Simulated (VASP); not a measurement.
Here is a VASP 6.6.1 calculation.

File INCAR:

```
SYSTEM = C20O
PREC = Accurate ; ENCUT = 520
EDIFF = 1E-6 ; ISMEAR = 0
SIGMA = 0.1 ; LREAL = Auto
LASPH = .True. ; NELM = 60
ALGO = Normal ; ISIF = 2
LWAVE = .False. ; LCHARG = .False.
LDIPOL = .True. ; IDIPOL = 3
DIPOL = 0.5 0.5 0.323 ; GGA = PE
NBANDS = 59
```

Contents of KPOINTS:

```
Automatic mesh
0
Gamma
  4 3 1
  0 0 0
```

File POSCAR:

```
C20O
1.0
    8.5436715405      0.0000000000      0.0000000000
   -2.1359178851      8.6110540208      0.0000000000
    0.0000000000      0.0000000000     20.2788032239
C O
20 1
Direct
    0.0782061927      0.9794914374      0.1972502990
    0.5782061927      0.9794914374      0.1972502990
    0.4115395260      0.9794914374      0.1972502990
    0.9115395260      0.9794914374      0.1972502990
    0.3230790521      0.9589828748      0.2574344206
    0.8230790520      0.9589828748      0.2574344206
    0.1564123854      0.9589828748      0.2574344206
    0.6564123854      0.9589828748      0.2574344206
    0.0669022322      0.9383832545      0.3175270258
    0.5669022322      0.9383832545      0.3175270258
    0.4022890672      0.9383830569      0.3175270292
    0.9022890672      0.9383830569      0.3175270292
    0.3111132839      0.9176696404      0.3778998177
    0.8111132839      0.9176696404      0.3778998177
    0.1477212297      0.9176696493      0.3778997293
    0.6477212297      0.9176696493      0.3778997293
    0.0473700365      0.8987970040      0.4329048735
    0.5473700365      0.8987970040      0.4329048735
    0.4020265048      0.8987962851      0.4329053903
    0.9020265048      0.8987962851      0.4329053903
    0.4223700365      1.6487970040      0.4442472825
```

Potentials or basis: VASP PAW PBE potentials, release 64 (C, O).

Command:

```console
$ cat potpaw_PBE.64/C/POTCAR potpaw_PBE.64/O/POTCAR > POTCAR
$ mpirun -np 1 vasp_std > vasp.out
```

Question: Estimate the band gap on the k mesh.

Answer: 0.03 eV.

Question: Estimate the largest force.

Answer: 7.260 eV/Å.

Forces on the atoms (eV/Å):
```
C   -7.072 -0.166  1.080
C   -7.174 -0.132  1.035
C    7.184 -0.170  1.035
C    7.079 -0.150  1.079
C   -0.381  0.149 -0.970
C   -0.447  0.144 -0.988
C    0.446  0.150 -1.009
C    0.407  0.134 -1.006
C   -0.094 -0.014 -0.144
C    0.119  0.046 -0.128
C   -0.100  0.024 -0.181
C    0.093 -0.022 -0.160
C   -0.374  0.334 -0.204
C   -0.571  0.032  0.086
C    0.510  0.045  0.092
C    0.465  0.400 -0.343
C   -0.400 -0.022  0.141
C    2.279 -1.947  0.261
C   -2.352 -1.557  0.192
C    0.405 -0.028  0.143
O   -0.023  2.750 -0.010
```

Caveat: the smearing spreads over this small gap.

Timing: the PBE single point behind this (21 atoms in its input) took 46 min on one MPI rank of Intel Xeon 8259CL. The host was shared with other jobs.
